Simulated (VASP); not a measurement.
**Ag3O4: single point with PBE**

Ag3O4:

```
Ag O
1.0
     4.47535    0.00000    0.00000
     0.00000    4.47535    0.00000
     0.00000    0.00000    4.47535
Ag O
3 4
Direct
  0.50000 0.50000 0.00000
  0.00000 0.50000 0.50000
  0.50000 0.00000 0.50000
  0.50000 0.50000 0.50000
  0.50000 0.00000 0.00000
  0.00000 0.50000 0.00000
  0.00000 0.00000 0.50000
```

| Property | Result |
| --- | --- |
| Program | VASP 6.6.1 |
| Task | single point |
| Functional | PBE |
| Potentials or basis | VASP PAW PBE potentials, release 64 (Ag, O) |
| Cutoff | 520 eV |
| k mesh | 4 × 4 × 4 |
| Occupations | gaussian, width 0.1 eV |
| Spin | no spin polarisation |

```
Pressure : -0.1 GPa
```

Levels at points of the mesh, in eV from the Fermi level:
| k point | band 24 | band 25 | band 26 | band 27 | band 28 | band 29 | band 30 | band 31 | band 32 | band 33 |
| --- | --- | --- | --- | --- | --- | --- | --- | --- | --- | --- |
| (0.00, 0.00, 0.00) | -2.44 | -2.44 | -2.39 | -2.39 | -2.39 | -0.78 | -0.78 | -0.78 | 2.18 | 6.87 |
| (0.50, 0.00, 0.00) | -1.80 | -1.80 | -1.43 | -1.01 | -0.73 | -0.43 | -0.43 | -0.26 | 5.54 | 6.09 |
| (0.50, 0.50, 0.00) | -1.47 | -1.47 | -0.85 | -0.42 | -0.17 | 1.14 | 1.14 | 1.34 | 6.96 | 7.60 |
| (0.50, 0.50, 0.50) | -0.02 | -0.02 | 1.09 | 1.09 | 1.09 | 1.44 | 1.44 | 1.44 | 6.17 | 7.37 |

Wall time 28 s on 1 thread of Intel(R) Xeon(R) 6975P-C (Granite Rapids), with other jobs on the host, peak memory 0.2 GiB.

Caveat: an odd number of electrons without spin polarisation forces a metal; a magnetic or distorted state may lie lower.
